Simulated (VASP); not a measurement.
YTaP2, 4 atoms in the cell. The structure is trigonal, space group P3m1 (No. 156). The conventional cell has a = 4.240 Å, b = 4.240 Å, c = 6.924 Å, α = 90.00°, β = 90.00°, γ = 120.00°. Y (site symmetry 3m) has 4 P at 2.60 Å within 3.4 Å. Within 3.4 Å of Ta (site symmetry 3m) lie 4 P at 2.60 Å. P (site symmetry 3m) has 3 Y at 2.60 Å and 1 Ta at 2.60 Å within 3.4 Å. P (site symmetry 3m) has 3 Ta at 2.60 Å and 1 Y at 2.60 Å within 3.4 Å. 

* Program: VASP 6.6.1
* Task: relaxation of cell and atoms
* Functional: PBE
* Potentials or basis: VASP PAW PBE potentials, release 64 (Y_sv, Ta_pv, P)
* Cutoff: 600 eV
* k mesh: 6 × 6 × 4
* Occupations: gaussian, width 0.1 eV
* Spin: no spin polarisation
* Dipole correction: no
* Further INCAR settings: ALGO = Normal; EDIFF = 1e-07; IBRION = 2; EDIFFG = -0.04; NSW = 90; ISIF = 3

Potentials or basis: VASP PAW PBE potentials, release 64 (Y_sv, Ta_pv, P).

The run is started by

```sh
$ cat potpaw_PBE.64/Y_sv/POTCAR potpaw_PBE.64/Ta_pv/POTCAR potpaw_PBE.64/P/POTCAR > POTCAR
$ mpirun -np 1 vasp_std > vasp.out
```

Hardware: 1 thread of AMD EPYC 7R43 64-Core Processor (Zen 3) (shared host).

Q: How long does it take, and how much memory?

A: Run time: 44 min on 1 thread of AMD EPYC 7R43 64-Core Processor (Zen 3), on a shared host, peak memory 0.28 GiB. Counts: scf iterations 338, k points 24, ion steps 32.
